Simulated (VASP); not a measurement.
# Hf3Si2O: single point with PBE

Crystal: Hf3Si2O.

```
Hf Si O
1.0
     5.30315    0.00000    0.00000
    -2.65158    4.59266    0.00000
     0.00000    0.00000    4.27811
Hf Si O
3 2 1
Cartesian
  2.6516 0.0000 2.1391
  -1.3258 2.2963 2.1391
  1.3258 2.2963 2.1391
  0.0000 3.0618 0.0000
  2.6516 1.5309 0.0000
  0.0000 0.0000 0.0000
```

The cell was generated, and may not be a known phase.

- Program: VASP 6.6.1
- Task: single point
- Functional: PBE
- Potentials or basis: VASP PAW PBE potentials, release 64 (Hf_pv, Si, O)
- Cutoff: 520 eV
- k mesh: 6 × 6 × 4
- Occupations: gaussian, width 0.1 eV
- Spin: no spin polarisation
- Dipole correction: no
- Further INCAR settings: ALGO = Normal; EDIFF = 1e-06; NBANDS = 31

- Pressure: 24.4 GPa
- Band gap on the k mesh: zero (bands 22 and 23 overlap by 1.38 eV)

Stress tensor (GPa, compression positive):
```
26.67  0.00  0.00
 0.00 26.67  0.00
 0.00  0.00 19.73
```

Levels at points of the mesh, in eV from the Fermi level:
```csv
k point,band 19,band 20,band 21,band 22,band 23,band 24,band 25,band 26
"(0.00, 0.00, 0.00)",-2.21,-2.16,-1.12,-1.12,-0.21,-0.07,-0.07,2.65
"(0.50, 0.00, 0.00)",-1.46,-1.25,-0.26,0.27,0.85,1.18,1.18,1.56
"(0.00, 0.00, 0.50)",-1.43,-1.43,-0.72,0.09,0.17,0.17,0.34,2.15
"(0.50, 0.00, 0.50)",-0.91,-0.14,0.05,0.18,0.27,0.64,1.53,1.64
```

Wall time 38 s on 1 thread of Intel(R) Xeon(R) 6975P-C (Granite Rapids) (shared host), peak memory 0.24 GiB.

Caveat: the k points lie up to 0.37 Å⁻¹ apart, too coarse for converged energies and pressures of a metal; spin-orbit coupling is left out, which moves the levels of the heavy elements.
